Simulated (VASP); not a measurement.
## Mn: single point with LDA

Mn:

```
CELL_PARAMETERS angstrom
3.65907 0.00000 0.00000
-1.82953 3.16884 0.00000
0.00000 0.00000 2.30223
ATOMIC_POSITIONS crystal
Mn 0.00000 0.00000 0.00000
Mn 0.33333 0.66667 0.50000
Mn 0.66667 0.33333 0.50000
```

This isn't the form of Mn at room conditions, which is a 58-atom cubic cell.

* Program: VASP 6.6.1
* Task: single point
* Functional: LDA
* Potentials or basis: VASP PAW LDA potentials, release 64 (Mn_pv)
* Cutoff: 520 eV
* k mesh: 11 × 11 × 15
* Occupations: fermi-dirac, width 0.1 eV
* Spin: no spin polarisation
* Dipole correction: no
* Further INCAR settings: ALGO = Normal; EDIFF = 1e-07; NBANDS = 26

```yaml
Pressure: 56.0 GPa
Band_gap_on_the_k_mesh: zero (an odd number of electrons rules out a gap without spin polarisation)
```

Stress tensor (GPa, compression positive):
```
57.63  0.00  0.00
 0.00 57.63  0.00
 0.00  0.00 52.74
```

Levels at points of the mesh, in eV from the Fermi level:
```tsv
k point	band 15	band 16	band 17	band 18	band 19	band 20	band 21	band 22	band 23	band 24
(0.00, 0.00, 0.00)	-2.67	-2.13	-1.46	-0.77	-0.77	-0.23	-0.23	-0.08	-0.08	2.54
```

Wall time 34 s on 1 thread of Intel(R) Xeon(R) 6975P-C (Granite Rapids), with other jobs on the host, peak memory 0.17 GiB.

Caveat: the cell stands under pressure; the run has no spin polarisation. Spin polarisation is off, so any magnetic state and its effect on volume and gap are missing.
